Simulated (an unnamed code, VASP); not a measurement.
# Two plane-wave programs on AgCl

```
Ag Cl
1.0
    -3.96430    0.00000   -0.19707
     0.00000   -3.96806    0.00000
    -1.73875    0.00000   11.15110
Ag Cl
4 4
Direct
  0.48709 0.75000 0.87519
  0.63709 0.75000 0.37519
  0.21291 0.25000 0.12481
  0.06291 0.25000 0.62481
  0.98760 0.25000 0.87486
  0.13760 0.25000 0.37486
  0.71240 0.75000 0.12514
  0.56240 0.75000 0.62514
```

Alike in both runs: task single point; functional PBE; k mesh 7 × 7 × 3; occupations gaussian, width 0.05 eV; no spin polarisation.

```csv
,VASP,unnamed code
version,VASP 6.6.1,unnamed code
potentials or method,"VASP PAW PBE potentials, release 64 (Ag, Cl)","scalar-relativistic, plane waves, PAW"
plane-wave cutoff (eV),520,420
valence electrons in the cell,72,104
```

|  | VASP | unnamed code | unnamed code less VASP |
| --- | --- | --- | --- |
| gap on the k mesh at the Fermi level (eV) | 0.78 | 0.78 | +0.003 |
| least direct gap on the mesh (eV) | 2.06 | 2.07 | +0.004 |
| pressure (GPa) | -0.5 | -0.4 | +0.12 |
| traceless stress, the component that is largest in VASP (GPa) | 0.51 | 0.50 | -0.009 |
| rms of the force components (eV/Å) | 0.073 | 0.073 | 0.0000 |

Atom by atom the forces differ by 0.001 eV/Å (rms over components). VASP's potentials hold 72 valence electrons a cell and the unnamed code's 104, so a difference there can come from the potentials and not from the codes.

Time and hardware:

|  | VASP | unnamed code |
| --- | --- | --- |
| wall time | not given | 14 s |
| run on | 1 core | 2 threads |
| processor | Intel Xeon 8259CL | Arm Neoverse V1 |
| launch command | `mpirun -np 1 vasp_std > vasp.out` | `dft run input.yaml --threads 2 --pin off --max-ram 5120MiB --backend cpu --events-out ev --progress --plain --runs-dir out` |

Each run was timed once on a host shared with other jobs, which can slow it. A run may also have computed things that aren't shown. The unnamed code was a development build.
